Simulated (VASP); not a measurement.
# P: single point with PBEsol

Crystal: P.

```xyz
8
Lattice="-3.3174 0.0000 0.0000 0.0000 0.0000 -4.1972 0.0000 -9.9907 0.0000" Properties=species:S:1:pos:R:3 pbc="T T T"
P     0.0000   -8.8015   -0.3059
P    -1.6587   -3.6561   -0.3059
P    -3.3174   -3.6561   -1.7927
P    -1.6587   -8.8015   -1.7927
P     0.0000   -6.6346   -3.8913
P    -1.6587   -1.4892   -3.8913
P    -3.3174   -1.4892   -2.4045
P    -1.6587   -6.6346   -2.4045
```

This cell differs from its parent crystal: the distance across one plane changed.

```
Program                : VASP 6.6.1
Task                   : single point
Functional             : PBEsol
Potentials or basis    : VASP PAW PBE potentials, release 64 (P)
Cutoff                 : 520 eV
k mesh                 : 14 × 11 × 5
Occupations            : gaussian, width 0.15 eV
Spin                   : no spin polarisation
Dipole correction      : no
Further INCAR settings : ALGO = Normal; EDIFF = 1e-06; NBANDS = 30
```

| Item | Value |
| --- | --- |
| Pressure | 0.7 GPa |
| Largest force | 0.221 eV/Å |
| Band gap on the k mesh | zero (bands 20 and 21 overlap by 0.59 eV) |

Forces on the atoms (eV/Å):
```
P    0.000  0.220  0.018
P    0.000 -0.006 -0.008
P    0.000 -0.006  0.008
P    0.000  0.220 -0.018
P    0.000  0.006  0.008
P    0.000 -0.220 -0.018
P    0.000 -0.220  0.018
P    0.000  0.006 -0.008
```

Stress tensor (GPa, compression positive):
```
0.31 0.00 0.00
0.00 1.76 0.00
0.00 0.00 0.04
```

Levels at points of the mesh, in eV from the Fermi level:
```csv
k point,band 18,band 19,band 20,band 21,band 22,band 23
"(0.00, 0.00, 0.00)",-1.66,-1.57,-0.26,0.36,0.78,0.95
"(0.50, 0.00, 0.00)",-3.00,-2.15,-2.15,0.32,0.32,0.97
```

Wall time 6.6 min on 1 thread of Intel(R) Xeon(R) Platinum 8559C (Emerald Rapids), on a shared host, peak memory 0.51 GiB.

Caveat: the cell differs from its parent crystal (the distance across one plane changed); the PAW data sets were made with another functional, which shifts forces and pressure a little; this functional lacks dispersion, which binds layers or chains, so the pressure and a relaxed spacing across them are unreliable.
